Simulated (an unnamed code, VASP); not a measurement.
One calculation of SiAg, two programs

```
CELL_PARAMETERS angstrom
4.22980 0.00000 0.00000
0.00000 4.22980 0.00000
0.00000 0.00000 5.60615
ATOMIC_POSITIONS crystal
Si 0.50000 0.00000 0.78897
Si 0.00000 0.50000 0.21103
Ag 0.50000 0.50000 0.00000
Ag 0.00000 0.00000 0.00000
```

Alike in both runs: task relaxation of cell and atoms; functional PBE; dispersion D3(BJ); k mesh 4 × 4 × 4; occupations gaussian, width 0.1 eV; no spin polarisation.

|  | VASP | unnamed code |
| --- | --- | --- |
| version | VASP 6.6.1 | unnamed code |
| potentials or method | VASP PAW PBE potentials, release 64 (Si, Ag), cutoff 600 eV | scalar-relativistic, plane waves, PAW |
| valence electrons in the cell | 30 | 46 |

```tsv
	VASP	unnamed code	unnamed code less VASP
gap on the k mesh at the Fermi level, each at its own relaxed structure (eV)	none	none	-
relaxed volume (Å³/atom)	16.08	16.07	-0.011
relaxed length of the cell vector where the two differ most in proportion (Å)	3.953	3.962	+0.0098
```

A gap of «none» marks a metal or a gap that the smearing closes. VASP's potentials hold 30 valence electrons a cell and the unnamed code's 46, so a difference there can come from the potentials and not from the codes.

The k mesh is coarse, so the values compare programs but aren't converged. Noted on VASP's run: the volume moved by over 15 %.

How long it took:

- unnamed code: 64 s of wall time on 1 thread of an Intel Xeon at 2.5 GHz (Skylake/Cascade Lake), started by `dft run input.yaml --threads 1 --pin off --max-ram 2560MiB --backend cpu --events-out ev --progress --plain --runs-dir out`.

Each run was timed once on a host shared with other jobs, which can slow it. The unnamed code's time covers its whole relaxation, of 12 steps. The unnamed code was a development build. These times show the scale of the cost.
